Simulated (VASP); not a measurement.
# P (R-3m) in VASP: notebook

The runs below take P through single point, with PBEsol.

All numbers are computed with VASP 6.6.1; they aren't measurements. Logs are shortened: lines on timing, memory, paths and dates and some standing lists are left out, and cuts for length are marked.

## (1) The cell of the first run

It takes space group R-3m (No. 166, trigonal). Conventional cell: a = 3.579 Å, b = 3.579 Å, c = 25.943 Å, α = 90.00°, β = 90.00°, γ = 120.00°. P (site symmetry -3m) has 12 P at 3.55 to 3.58 Å within 4.7 Å. P (site symmetry 3m) has 12 P at 3.55 to 3.58 Å within 4.7 Å.

## (2) Single point, PBEsol

Contents of INCAR:

```
  PREC = Accurate
  ENCUT = 520
  EDIFF = 1E-7
  ISMEAR = 0
  SIGMA = 0.1
  LREAL = False
  LASPH = True
  NELM = 60
  ALGO = Normal
  ISIF = 2
  LWAVE = False
  LCHARG = True
  GGA = PS
  LELF = True
  LVHAR = True
  NBANDS = 14
```

Contents of KPOINTS:

```
Automatic mesh
0
Gamma
  6 6 6
```

Contents of POSCAR:

```
P
1.0
    1.7893062867      1.0330564662      8.6476050088
   -1.7893062867      1.0330564662      8.6476050088
    0.0000000000     -2.0661129326      8.6476050088
P
3
Direct
    0.0000000000      0.0000000000      0.0000000000
    0.2222200000      0.2222200000      0.2222200000
    0.7777800000      0.7777800000      0.7777800000
```

Potentials or basis: VASP PAW PBE potentials, release 64 (P).

On the command line:

```console
$ cat potpaw_PBE.64/P/POTCAR > POTCAR
$ mpirun -np 1 vasp_std > vasp.out
```

OUTCAR:

```text
PREC = Accurate
   ENCUT = 520
   EDIFF = 1E-7
   ISMEAR = 0
   LREAL = False
   LASPH = True
   NELM = 60
   ISIF = 2
   GGA = PS

 ion  position               nearest neighbor table
   1  0.000  0.000  0.000-
   2  0.222  0.222  0.222-
   3  0.778  0.778  0.778-

  LATTYP: Found a trigonal (rhomboedric) cell.
 ALAT       =     8.8910007895
 COS(alpha) =     0.9189975651

  Lattice vectors:

 A1 = (   1.7893062867,   1.0330564662,   8.6476050088)
 A2 = (  -1.7893062867,   1.0330564662,   8.6476050088)
 A3 = (   0.0000000000,  -2.0661129326,   8.6476050088)

Analysis of symmetry for initial positions (statically):
=====================================================================
 Subroutine PRICEL returns:
 Original cell was already a primitive cell.

 Routine SETGRP: Setting up the symmetry group for a
 trigonal (rhombohedral) supercell.

 Subroutine GETGRP returns: Found 12 space group operations
 (whereof 12 operations were pure point group operations)
 out of a pool of 12 trial point group operations.

The static configuration has the point symmetry D_3d.

Analysis of symmetry for dynamics (positions and initial velocities):
=====================================================================
 Subroutine PRICEL returns:
 Original cell was already a primitive cell.

 Routine SETGRP: Setting up the symmetry group for a
 trigonal (rhombohedral) supercell.

 Subroutine GETGRP returns: Found 12 space group operations
 (whereof 12 operations were pure point group operations)
 out of a pool of 12 trial point group operations.

The dynamic configuration has the point symmetry D_3d.

 Subroutine INISYM returns: Found 12 space group operations
 (whereof 12 operations are pure point group operations),
 and found     1 'primitive' translations

----------------------------------------------------------------------------------------

                                     Primitive cell

  volume of cell :      95.9082

  direct lattice vectors                    reciprocal lattice vectors
     1.789306287  1.033056466  8.647605009     0.279437905  0.161333550  0.038546318
    -1.789306287  1.033056466  8.647605009    -0.279437905  0.161333550  0.038546318
     0.000000000 -2.066112933  8.647605009     0.000000000 -0.322667099  0.038546318

  length of vectors
     8.891000789  8.891000789  8.891000789     0.324961345  0.324961345  0.324961345

  position of ions in fractional coordinates (direct lattice)
     0.000000000  0.000000000  0.000000000
     0.222220000  0.222220000  0.222220000
     0.777780000  0.777780000  0.777780000

  ion indices of the primitive-cell ions
   primitive index   ion index
                 1           1
                 2           2
                 3           3

----------------------------------------------------------------------------------------

 KPOINTS: Automatic mesh

Automatic generation of k-mesh.
 Grid dimensions read from file:
 generate k-points for:    6    6    6

 Generating k-lattice:

  Cartesian coordinates                     Fractional coordinates (reciprocal lattice)
     0.046572984  0.026888925  0.006424386     0.166666667 -0.000000000 -0.000000000
    -0.046572984  0.026888925  0.006424386    -0.000000000  0.166666667 -0.000000000
     0.000000000 -0.053777850  0.006424386     0.000000000  0.000000000  0.166666667

  Length of vectors
     0.054160224  0.054160224  0.054160224

  Shift w.r.t. Gamma in fractional coordinates (k-lattice)
     0.000000000  0.000000000  0.000000000

 Subroutine IBZKPT returns following result:
 ===========================================

 Found     32 irreducible k-points:

 Following reciprocal coordinates:
            Coordinates               Weight
  0.000000  0.000000  0.000000      1.000000
  0.166667 -0.000000  0.000000      6.000000
  0.333333 -0.000000  0.000000      6.000000
  0.500000 -0.000000  0.000000      3.000000
  0.166667  0.166667  0.000000      6.000000
  0.333333  0.166667  0.000000     12.000000
[... 16 lines left out ...]
  0.500000  0.500000  0.166667      6.000000
 -0.333333  0.500000  0.166667     12.000000
 [... further k-points ...]
   k-points           NKPTS =     32   k-points in BZ     NKDIM =     32   number of bands    NBANDS=     14
   number of dos      NEDOS =    301   number of ions     NIONS =      3
   total plane-waves  NPLWV = 343000
   dimension x,y,z NGX =    70 NGY =   70 NGZ =   70
   dimension x,y,z NGXF=   140 NGYF=  140 NGZF=  140
   ions per type =               3
   NGX,Y,Z   is equivalent  to a cutoff of  13.09, 13.09, 13.09 a.u.
   NGXF,Y,Z  is equivalent  to a cutoff of  26.18, 26.18, 26.18 a.u.
 SYSTEM =  unknown system
   PREC   = accura    normal or accurate (medium, high low for compatibility)
   ISTART =      0    job   : 0-new  1-cont  2-samecut
   ICHARG =      2    charge: 1-file 2-atom 10-const
   ISPIN  =      1    spin polarized calculation?
   LNONCOLLINEAR =      F non collinear calculations
   LSORBIT =      F    spin-orbit coupling
   LASPH  =      T    aspherical Exc in radial PAW
   ENCUT  =  520.0 eV  38.22 Ry    6.18 a.u.  16.53 16.53 16.53*2*pi/ulx,y,z
   NELM   =     60;   NELMIN=  2; NELMDL= -5     # of ELM steps
   EDIFF  = 0.1E-06   stopping-criterion for ELM
   LREAL  =      F    real-space projection
   EDIFFG = 0.1E-05   stopping-criterion for IOM
   NSW    =      0    number of steps for IOM
   IBRION =     -1    ionic relax: 0-MD 1-quasi-New 2-CG
   NFREE  =      0    steps in history (QN), initial steepest desc. (CG)
   ISIF   =      2    stress and relaxation
   ISYM   =      2    0-nonsym 1-usesym 2-fastsym
   POTIM  = 0.5000    time-step for ionic-motion
   TEBEG  =    0.0;   TEEND  =   0.0 temperature during run
   PSTRESS=    0.0 pullay stress
   NELECT =      15.0000    total number of electrons
   NUPDOWN=      -1.0000    fix difference up-down
   EMIN   =  10.00;   EMAX   =-10.00  energy-range for DOS
   EFERMI =   0.00;   METHOD = LEGACY
   ISMEAR =     0;   SIGMA  =   0.10  broadening in eV -4-tet -1-fermi 0-gaus
   EFERMI_NEDOS =   21; number of points for ismear=-14 and -15
   IALGO  =     38    algorithm
   IMIX   =      4    mixing-type and parameters
     AMIX     =   0.40;   BMIX     =  1.00
     AMIX_MAG =   1.60;   BMIX_MAG =  1.00
  volume/ion in A,a.u.               =      31.97       215.74
  Fermi-wavevector in a.u.,A,eV,Ry     =   0.882037  1.666808 10.585178  0.777989
  Thomas-Fermi vector in A             =   2.002614
   LORBIT       =      0    0 simple, 1 ext, 2 COOP (PROOUT), +10 PAW based schemes
   GGA     = PS    functional components
   LHFCALC =     F    Hartree Fock is set to
   AEXX    =    0.0000 exact exchange contribution
   IVDW    =     0    specifies the selected vdW correction
   LEPSILON=     F    determine dielectric tensor
   LRPA    =     F    only Hartree local field effects (RPA)
 non-spin polarized calculation
 Gauss-broadening in eV      SIGMA  =   0.10
  energy-cutoff  :      520.00
  volume of cell :       95.91
 maximum number of plane-waves:      2621
 NGX is ok and might be reduce to    70

 number of electron      15.0000000 magnetization

 Free energy of the ion-electron system (eV)
  ---------------------------------------------------
  ext. energy  EPLUGINS =         0.00000000
  ---------------------------------------------------
  free energy    TOTEN  =        -9.67748369 eV

  energy without entropy =       -9.65810339  energy(sigma->0) =       -9.66779354

 E-fermi :   1.4224     XC(G=0):  -8.3820

 val. band max:        1.4185063894   @ k =   0.5000   0.5000   0.3333
 cond. band min:       1.4376022781   @ k =  -0.1667   0.5000   0.1667
 fundamental gap:      0.0190958888
 Fermi energy:         1.4223927339

 k-point     1 :       0.0000    0.0000    0.0000
  band No.  band energies     occupation
      1      -9.2976      2.00000
      2      -8.1174      2.00000
      3      -8.1106      2.00000
      4      -0.6063      2.00000
      5      -0.6054      2.00000
      6       2.9473      0.00000
      7       2.9473      0.00000
      8       2.9629      0.00000
      9       2.9629      0.00000
     10       3.4517      0.00000
     11       3.4517      0.00000
     12       3.5767      0.00000
     13       8.7591      0.00000
     14       8.8094      0.00000

 k-point     2 :       0.1667   -0.0000    0.0000
  band No.  band energies     occupation
      1      -9.0070      2.00000
      2      -7.9837      2.00000
      3      -7.7940      2.00000
      4      -0.6555      2.00000
      5      -0.2590      2.00000
      6       1.5704      0.03628
      7       1.9399      0.00000
      8       2.2765      0.00000
      9       2.5299      0.00000
     10       2.6502      0.00000
     11       3.3422      0.00000
     12       3.3756      0.00000
     13       9.1276      0.00000
     14       9.1700      0.00000

 k-point     3 :       0.3333   -0.0000    0.0000
  band No.  band energies     occupation
      1      -8.2452      2.00000
      2      -7.5034      2.00000
      3      -7.2675      2.00000
      4      -1.0136      2.00000
      5      -0.7344      2.00000
      6       0.0215      2.00000
      7       0.6520      2.00000
      8       1.4678      0.52085
      9       1.9850      0.00000
     10       2.0784      0.00000
     11       2.7795      0.00000
     12       3.0367      0.00000
     13       7.7624      0.00000
     14       8.0239      0.00000

 k-point     4 :       0.5000   -0.0000    0.0000
  band No.  band energies     occupation
      1      -7.6148      2.00000
      2      -7.1690      2.00000
      3      -7.1383      2.00000
      4      -1.6969      2.00000
      5      -1.2572      2.00000
      6      -0.9899      2.00000
      7       1.0271      2.00000
      8       1.4812      0.40526
      9       1.7968      0.00000
     10       1.8025      0.00000
     11       2.4148      0.00000
     12       2.8829      0.00000
     13       7.2064      0.00000
     14       7.7235      0.00000

 k-point     5 :       0.1667    0.1667    0.0000
  band No.  band energies     occupation
      1      -8.9944      2.00000
      2      -8.0855      2.00000
      3      -7.6989      2.00000
      4      -0.8503      2.00000
      5      -0.0440      2.00000
      6       1.6930      0.00013
      7       1.8066      0.00000
      8       2.3157      0.00000
      9       2.4321      0.00000
     10       2.8085      0.00000
     11       3.2784      0.00000
[... 276 lines left out ...]
 k-point    22 :      -0.1667    0.3333    0.1667
  band No.  band energies     occupation
      1      -7.6703      2.00000
      2      -7.2454      2.00000
      3      -7.0342      2.00000
      4      -1.2940      2.00000
      5      -1.1154      2.00000
      6      -0.4604      2.00000
      7       0.7202      2.00000
      8       0.9554      2.00000
      9       1.2121      1.99706
     10       1.6195      0.00532
     11       2.1351      0.00000
     12       2.4076      0.00000
     13       7.9096      0.00000
     14       8.7973      0.00000

 k-point    23 :       0.5000    0.5000    0.1667
  band No.  band energies     occupation
      1      -8.0832      2.00000
      2      -7.8899      2.00000
      3      -7.0254      2.00000
      4      -0.9113      2.00000
      5      -0.5899      2.00000
      6      -0.3481      2.00000
      7       0.2968      2.00000
      8       1.7682      0.00000
      9       2.2508      0.00000
     10       2.5548      0.00000
     11       2.5949      0.00000
     12       2.7133      0.00000
     13       7.6192      0.00000
     14       8.0585      0.00000

 k-point    24 :      -0.3333    0.5000    0.1667
  band No.  band energies     occupation
      1      -7.5211      2.00000
      2      -7.4928      2.00000
      3      -6.9392      2.00000
      4      -1.2209      2.00000
      5      -0.9331      2.00000
      6      -0.4528      2.00000
      7       0.2453      2.00000
      8       0.7099      2.00000
      9       1.3021      1.91107
     10       1.4695      0.50539
     11       2.4116      0.00000
     12       2.7918      0.00000
     13       7.9514      0.00000
     14       8.8409      0.00000

 [... further k-points ...]

------------------------ aborting loop because EDIFF is reached ----------------------------------------

  FORCE on cell =-STRESS in cart. coord.  units (eV):
  Direction    XX          YY          ZZ          XY          YZ          ZX
  --------------------------------------------------------------------------------------
  -------------------------------------------------------------------------------------
  Total       -9.9741809     -9.9741809     -9.7023107      0.0000000      0.0000000      0.0000000
  in kB     -166.6218602   -166.6218602   -162.0801827      0.0000000      0.0000000      0.0000000
  external PRESSURE =    -165.1079677 kB  Pullay stress =       0.0000000 kB

 VOLUME and BASIS-vectors are now :
 -----------------------------------------------------------------------------
  energy-cutoff  :      520.00
  volume of cell :       95.91
      direct lattice vectors                 reciprocal lattice vectors
     1.789306287  1.033056466  8.647605009     0.279437905  0.161333550  0.038546318
    -1.789306287  1.033056466  8.647605009    -0.279437905  0.161333550  0.038546318
     0.000000000 -2.066112933  8.647605009     0.000000000 -0.322667099  0.038546318

 POSITION                                       TOTAL-FORCE (eV/Angst)
 -----------------------------------------------------------------------------------
      0.00000      0.00000      0.00000         0.000000     -0.000000      0.000000
      0.00000     -0.00000      5.76501         0.000000      0.000000     -0.065804
      0.00000     -0.00000     20.17780         0.000000     -0.000000      0.065804
 -----------------------------------------------------------------------------------
    total drift:                               -0.000000     -0.000000      0.000000

  FREE ENERGIE OF THE ION-ELECTRON SYSTEM (eV)
  ---------------------------------------------------
  free  energy   TOTEN  =        -9.6774836921 eV

  energy  without entropy=       -9.6581033884  energy(sigma->0) =       -9.66779354
```

Run time: 4.2 min. Hardware: 1 thread of Intel Xeon 8481C, shared host; peak memory 0.64 GiB.

What came out:

| Quantity | Value |
| --- | --- |
| Free energy | -9.6775 eV |
| Pressure | -16.5 GPa |
| Largest force | 0.066 eV/Å |
| Band gap on the k mesh | zero (an odd number of electrons rules out a gap without spin polarisation) |

Forces in eV/Å, atoms in the order of the input:
```
P    0.000  0.000  0.000
P    0.000  0.000 -0.066
P    0.000  0.000  0.066
```

Levels at points of the mesh, in eV from the Fermi level:
```
           k point  band 3  band 4  band 5  band 6  band 7  band 8  band 9  band 10  band 11  band 12
(0.00, 0.00, 0.00)   -9.53   -2.03   -2.03    1.52    1.52    1.54    1.54     2.03     2.03     2.15
(0.50, 0.00, 0.00)   -8.56   -3.12   -2.68   -2.41   -0.40    0.06    0.37     0.38     0.99     1.46
(0.50, 0.50, 0.00)   -8.41   -3.14   -2.75   -2.17   -0.73    0.10    0.16     1.04     1.05     1.06
(0.50, 0.50, 0.50)   -8.94   -3.27    0.51    0.51    1.38    1.38    1.85     1.85     1.86     1.86
```

Caveat: the cell stands under tension; the PAW data sets were made with another functional, which shifts forces and pressure a little; an odd number of electrons without spin polarisation forces a metal; a magnetic or distorted state may lie lower.

## (3) Single point, PBEsol

This run uses another cell than the first one, of 13.92 Å³/atom.

Contents of INCAR:

```
ALGO = Normal ; EDIFF = 1E-7
ENCUT = 520 ; GGA = PS
ISIF = 2 ; ISMEAR = 0
LASPH = T ; LCHARG = F
LREAL = F ; LWAVE = F
NBANDS = 14 ; NELM = 80
PREC = Accurate ; SIGMA = 0.1
```

Contents of KPOINTS:

```
k-points
0
Gamma
  6 6 6
```

Contents of POSCAR:

```
P
1.0
    1.3341166586      0.7702526120      6.7741801564
   -1.3341166586      0.7702526120      6.7741801564
    0.0000000000     -1.5405052240      6.7741801564
P
3
Direct
    0.0000000000      0.0000000000      0.0000000000
    0.2192007136      0.2192007136      0.2192007136
    0.7807992864      0.7807992864      0.7807992864
```

Potentials or basis: VASP PAW PBE potentials, release 64 (P).

On the command line:

```console
$ cat potpaw_PBE.64/P/POTCAR > POTCAR
$ mpirun -np 1 vasp_std > vasp.out
```

Run time: 1.9 min. Hardware: 1 thread of Intel Xeon 8481C, shared host; peak memory 0.35 GiB.

The run converged. Its results:

| Quantity | Value |
| --- | --- |
| Free energy | -15.4512 eV |
| Pressure | 0.1 GPa |
| Band gap on the k mesh | zero (an odd number of electrons rules out a gap without spin polarisation) |

Stress tensor (GPa, compression positive):
```
0.16 0.00 0.00
0.00 0.16 0.00
0.00 0.00 0.05
```

Levels at points of the mesh, in eV from the Fermi level:
| k point | band 4 | band 5 | band 6 | band 7 | band 8 | band 9 | band 10 | band 11 |
| --- | --- | --- | --- | --- | --- | --- | --- | --- |
| (0.00, 0.00, 0.00) | -4.44 | -4.03 | 5.83 | 5.83 | 6.42 | 6.42 | 6.87 | 7.48 |
| (0.50, 0.00, 0.00) | -7.52 | -5.83 | -5.77 | -0.48 | 0.33 | 1.65 | 2.27 | 2.49 |
| (0.50, 0.50, 0.00) | -7.68 | -5.32 | -4.78 | -2.09 | -0.26 | 1.27 | 3.58 | 3.62 |
| (0.50, 0.50, 0.50) | -8.27 | 1.62 | 2.23 | 5.65 | 5.65 | 6.99 | 6.99 | 7.12 |

Caveat: the k points lie up to 0.46 Å⁻¹ apart, too coarse for converged energies and pressures of a metal; the PAW data sets were made with another functional, which shifts forces and pressure a little; an odd number of electrons without spin polarisation forces a metal; a magnetic or distorted state may lie lower.

## (4) Single point, PBEsol

This run uses another cell than the first one, of 14.51 Å³/atom.

Contents of INCAR:

```
SYSTEM = P
  PREC = Accurate
  ENCUT = 520
  EDIFF = 1E-7
  ISMEAR = 0
  SIGMA = 0.1
  LREAL = .FALSE.
  LASPH = .TRUE.
  NELM = 100
  ALGO = Normal
  ISIF = 2
  LWAVE = .FALSE.
  LCHARG = .FALSE.
  GGA = PS
  NBANDS = 14
```

Contents of KPOINTS:

```
regular mesh
0
G
  9 9 9
  0 0 0
```

Contents of POSCAR:

```
P
1.0
    1.6431670255      0.9486829245      4.6537946219
   -1.6431670255      0.9486829245      4.6537946219
    0.0000000000     -1.8973658490      4.6537946219
P
3
Direct
    0.0000000000      0.0000000000      0.0000000000
    0.2286546252      0.2286546252      0.2286546252
    0.7713453748      0.7713453748      0.7713453748
```

On the command line:

```console
$ cat potpaw_PBE.64/P/POTCAR > POTCAR
$ mpirun -np 1 vasp_std > vasp.out
```

It took 90 s on 1 thread of Intel Xeon 8481C, shared host; peak memory 0.23 GiB.

The run converged. Its results:

| Item | Value |
| --- | --- |
| Free energy | -16.6872 eV |
| Pressure | 0.0 GPa |
| Largest force | 0.005 eV/Å |
| Band gap on the k mesh | zero (an odd number of electrons rules out a gap without spin polarisation) |

Forces in eV/Å, atoms in the order of the input:
```
P    0.000  0.000  0.000
P    0.000  0.000  0.005
P    0.000  0.000 -0.005
```

Stress tensor (GPa, compression positive):
```
 0.12  0.00  0.00
 0.00  0.12  0.00
 0.00  0.00 -0.09
```

Levels at points of the mesh, in eV from the Fermi level:
| k point | band 4 | band 5 | band 6 | band 7 | band 8 | band 9 | band 10 | band 11 |
| --- | --- | --- | --- | --- | --- | --- | --- | --- |
| (0.00, 0.00, 0.00) | -0.96 | -0.96 | -0.80 | -0.80 | 1.28 | 1.91 | 3.09 | 3.09 |

Caveat: the PAW data sets were made with another functional, which shifts forces and pressure a little; an odd number of electrons without spin polarisation forces a metal; a magnetic or distorted state may lie lower.

## (5) The runs side by side

| cell | k mesh | gap on the mesh (eV) | pressure (GPa) |
| --- | --- | --- | --- |
| a = 8.891 Å, angles 23.2°, 3 atoms, atomic positions A | 6 × 6 × 6 | none | -16.5 |
| a = 6.947 Å, angles 22.1°, 3 atoms, atomic positions B | 6 × 6 × 6 | none | 0.1 |
| a = 5.026 Å, angles 38.2°, 3 atoms, atomic positions C | 9 × 9 × 9 | none | 0.0 |

Alike in all rows: task single point; level PBEsol; potentials or basis VASP PAW PBE potentials, release 64 (P); no spin polarisation; cutoff (eV) 520; smearing gaussian 0.1 eV.

Caveats: some runs use coarse meshes; the PAW data sets were made with another functional, which shifts forces and pressure a little; an odd number of electrons without spin polarisation forces a metal; a magnetic or distorted state may lie lower; the cell stands under tension (at least some runs).

Absolute energies hang on the potentials; compare differences alone.

The gap in the log of VASP goes by the Fermi energy; the results here count the filled bands.